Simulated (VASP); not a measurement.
A run of VASP 6.6.1:

INCAR

```
METAGGA = LAK ; ISMEAR = 0
SIGMA = 0.03 ; LWAVE = F
LCHARG = F ; ISIF = 2
PREC = Accurate ; LASPH = T
LREAL = F ; ALGO = Normal
EDIFF = 1E-7 ; NELM = 120
GGA_COMPAT = F ; ENCUT = 840
EFERMI = MIDGAP ; LMIXTAU = T
KPAR = 8 ; NBANDS = 44
ADDGRID = F
```

The input KPOINTS:

```
Automatic mesh
0
Gamma
  8 8 13
  0 0 0
```

The input POSCAR:

```
SiO2
1.0
    4.2331690000      0.0000000000      0.0000000000
    0.0000000000      4.2331690000      0.0000000000
    0.0000000000      0.0000000000      2.7338974250
Si O
2 4
Direct
    0.0000000000      0.0000000000      0.0000000000
    0.5000000000      0.5000000000      0.5000000000
    0.8068390000      0.1931610000      0.5000000000
    0.3068390000      0.3068390000      0.0000000000
    0.1931610000      0.8068390000      0.5000000000
    0.6931610000      0.6931610000      0.0297011900
```

Potentials or basis: VASP PAW PBE potentials, release 64 (Si, O).

The run is started by

```console
$ cat potpaw_PBE.64/Si/POTCAR potpaw_PBE.64/O/POTCAR > POTCAR
$ mpirun -np 8 vasp_std > vasp.out
```

Hardware: 8 MPI ranks on Intel(R) Xeon(R) Platinum 8259CL CPU @ 2.50GHz (Skylake/Cascade Lake), on a shared host.

Problem. How long does it take, and how much memory?

Solution. Wall time 8 min on 8 MPI ranks on Intel(R) Xeon(R) Platinum 8259CL CPU @ 2.50GHz (Skylake/Cascade Lake) (shared host), peak memory 0.75 GiB a rank. Counts: scf iterations 20, k points 237.
